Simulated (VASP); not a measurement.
Runs of VASP 6.6.1 on TiO. The structure is that of space group P-6m2 (No. 187), or close to it. The cells are those of the table. 

| cell | gap on the mesh (eV) | pressure (GPa) |
| --- | --- | --- |
| a = 2.944, b = 2.944, c = 2.507 Å, angles 90.0, 90.0, 120.0°, 2 atoms | none | 8.0 |
| a = 2.867, b = 2.867, c = 2.643 Å, angles 90.0, 90.0, 120.0°, 2 atoms | none | (a) |
| a = 2.702, b = 2.702, c = 2.977 Å, angles 90.0, 90.0, 120.0°, 2 atoms | - | -0.6 |
| a = 2.827, b = 2.827, c = 2.719 Å, angles 90.0, 90.0, 120.0°, 2 atoms | none | 1.8 |
| a = 2.624, b = 2.624, c = 3.155 Å, angles 90.0, 90.0, 120.0°, 2 atoms | none | -0.6 |

Alike in all rows: task single point; level PBEsol; potentials or basis VASP PAW PBE potentials, release 64 (Ti_sv, O); no spin polarisation; k mesh 30 × 30 × 24; cutoff (eV) 520; smearing gaussian 0.15 eV.

Task: Fill in the values left out.

Result: (a) 3.4.

Caveats: the PAW data sets were made with another functional, which shifts forces and pressure a little; semilocal functionals often make such compounds metallic where correlation or magnetic order opens a gap, which also shifts bond lengths; the cell stands under pressure (at least some runs).

A gap of «none» marks levels without a gap at the run's occupations.

Time and hardware: 5 timed runs behind this (PBEsol single point; inputs of 2 atoms) needed 2.7 to 3.8 min of wall time each (median 3.6 min), on one MPI rank of Intel Xeon Platinum 8488C (Sapphire Rapids). Launch command: `mpirun -np 1 vasp_std > vasp.out`. The hosts were shared with other jobs, which can slow a run.
